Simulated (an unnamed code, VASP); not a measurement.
One calculation of VN2, two programs

INCAR

```
  PREC = Accurate
  ENCUT = 520
  EDIFF = 1E-6
  ISMEAR = 0
  SIGMA = 0.15
  LREAL = F
  LASPH = T
  NELM = 60
  ALGO = Normal
  ISIF = 2
  LWAVE = F
  LCHARG = F
  GGA = PE
  NBANDS = 32
```

KPOINTS

```
regular mesh
0
Gamma
  16 16 16
```

POSCAR

```
VN2
1.0
   -2.1102820098      2.1964159694      2.4842410747
    2.1102820098     -2.1964159694      2.4842410747
    2.1102820098      2.1964159694     -2.4842410747
V N
2 4
Direct
    0.2500000000      0.2500000000      0.0000000000
    0.7500000000      0.7500000000      0.0000000000
    0.1135731475      0.6135731475      0.7271462950
    0.6135731475      0.8864268525      0.5000000000
    0.8864268525      0.3864268525      0.2728537050
    0.3864268525      0.1135731475      0.5000000000
```

Input for the unnamed code:

```yaml
crystal:
  lattice:
    - [-2.1102820098, 2.1964159694, 2.4842410747]
    - [2.1102820098, -2.1964159694, 2.4842410747]
    - [2.1102820098, 2.1964159694, -2.4842410747]
  atoms:
    - { symbol: V, position: [0.25, 0.25, 0.0] }
    - { symbol: V, position: [0.75, 0.75, 0.0] }
    - { symbol: "N", position: [0.1135731475, 0.6135731475, 0.727146295] }
    - { symbol: "N", position: [0.6135731475, 0.8864268525, 0.5] }
    - { symbol: "N", position: [0.8864268525, 0.3864268525, 0.272853705] }
    - { symbol: "N", position: [0.3864268525, 0.1135731475, 0.5] }
basis:
  ecutwfc: 420
kpoints:
  mp_grid: { grid: [16, 16, 16] }
hamiltonian:
  xc: pbe
scf:
  occupations: { method: gaussian, width: 0.15 }
output:
  forces: true
  stress: true
  eigenvalues: true
  write_density: true
  write_potential: true
  elf: true
  volumetric_format: npy
```

Change from the starting cell: strain -0.0200 x Voigt [1, -1, 0, 0, 0, 0], atoms carried along.

Alike in both runs: task single point; functional PBE; k mesh 16 × 16 × 16; occupations gaussian, width 0.15 eV; no spin polarisation.

|  | VASP | unnamed code |
| --- | --- | --- |
| version | VASP 6.6.1 | unnamed code |
| potentials or method | VASP PAW PBE potentials, release 64 (V_sv, N) | scalar-relativistic, plane waves, PAW |
| plane-wave cutoff (eV) | 520 | 420 |
| valence electrons in the cell | 46 | 46 |

|  | VASP | unnamed code | unnamed code less VASP |
| --- | --- | --- | --- |
| gap on the k mesh at the Fermi level (eV) | none | none | - |
| pressure (GPa) | 1.2 | 0.5 | -0.65 |
| traceless stress, the component that is largest in VASP (GPa) | -9.23 | -9.24 | -0.007 |
| rms of the force components (eV/Å) | 0.115 | 0.117 | +0.0021 |

Atom by atom the forces differ by 0.022 eV/Å (rms over components). A gap of «none» marks a metal or a gap that the smearing closes. With one functional, cell and mesh, what is left measures potentials, basis and numerics.

Run times:

|  | unnamed code | VASP |
| --- | --- | --- |
| wall time | 56 s | not given |
| run on | 1 thread | 1 core |
| processor | Intel Xeon Platinum 8488C (Sapphire Rapids) | Intel Xeon Platinum 8259CL (Skylake/Cascade Lake) |
| launch command | `dft run input.yaml --threads 1 --pin off --max-ram 2560MiB --backend cpu --events-out ev --progress --plain --runs-dir out` | `mpirun -np 1 vasp_std > vasp.out` |

Each time is that of a single run on a host shared with other jobs, which can slow it. A time includes anything else that the run computed. The unnamed code was a development build.
